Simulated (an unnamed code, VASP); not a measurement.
**Si in VASP and in the unnamed code**

```xyz
15
Lattice="0.0000 5.4437 -5.4437 5.4437 5.4437 0.0000 5.4437 0.0000 -5.4437" Properties=species:S:1:pos:R:3 pbc="T T T"
Si    1.3597    1.3621   -1.3621
Si    4.0817    4.0838   -1.3599
Si    1.3597    4.0816   -4.0816
Si    4.0840    6.8058   -4.0816
Si    4.0817    1.3599   -4.0838
Si    6.8057    4.0838   -4.0838
Si    4.0840    4.0816   -6.8058
Si    6.8057    6.8036   -6.8036
Si    5.4437    5.4382   -2.7219
Si    2.7274    2.7219   -2.7219
Si    5.4437    8.1656   -5.4492
Si    8.1656    5.4437   -5.4437
Si    5.4437    2.7219   -5.4382
Si    8.1600    8.1656   -8.1656
Si    5.4437    5.4492   -8.1656
```

Change from the starting cell: Si on a Si site beside a Si vacancy, charge +0, atoms relaxed.

Alike in both runs: functional r2SCAN; k mesh 2 × 2 × 2; occupations gaussian, width 0.02 eV; no spin polarisation.

The unnamed code relaxed the structure, and its values are those at the end. VASP's run is a single point on that final structure, the one shown.

```csv
,VASP,unnamed code
version,VASP 6.6.1,unnamed code
potentials or method,"VASP PAW PBE potentials, release 64 (Si)","scalar-relativistic, plane waves, PAW"
plane-wave cutoff (eV),520,500
valence electrons in the cell,60,60
```

VASP gave:

- gap on the k mesh at the Fermi level (eV): none
- rms of the force components (eV/Å): 0.007

**Question.** Which values does the unnamed code return?

**Answer.** gap on the k mesh at the Fermi level (eV): none; rms of the force components (eV/Å): 0.006.

VASP's potentials were made for PBE, not for r2SCAN. A gap of «none» marks a metal or a gap that the smearing closes. With one functional, cell and mesh, what is left measures potentials, basis and numerics.

The k mesh is coarse, so the values compare programs but aren't converged.

Cost of the runs:

|  | VASP | unnamed code |
| --- | --- | --- |
| wall time | not given | 25 s |
| run on | 1 core | 8 threads |
| processor | Intel Xeon 8259CL | Intel Xeon at 2.5 GHz (Skylake/Cascade Lake) |
| launch command | `mpirun -np 1 vasp_std > vasp.out` | `dft run input.yaml --threads 8 --pin off --max-ram 20480MiB --backend cpu --events-out ev --progress --plain --runs-dir out` |

Each run was timed once on a shared host, so it is rough. The unnamed code's time covers its whole relaxation, of 3 steps. The unnamed code was a development build.
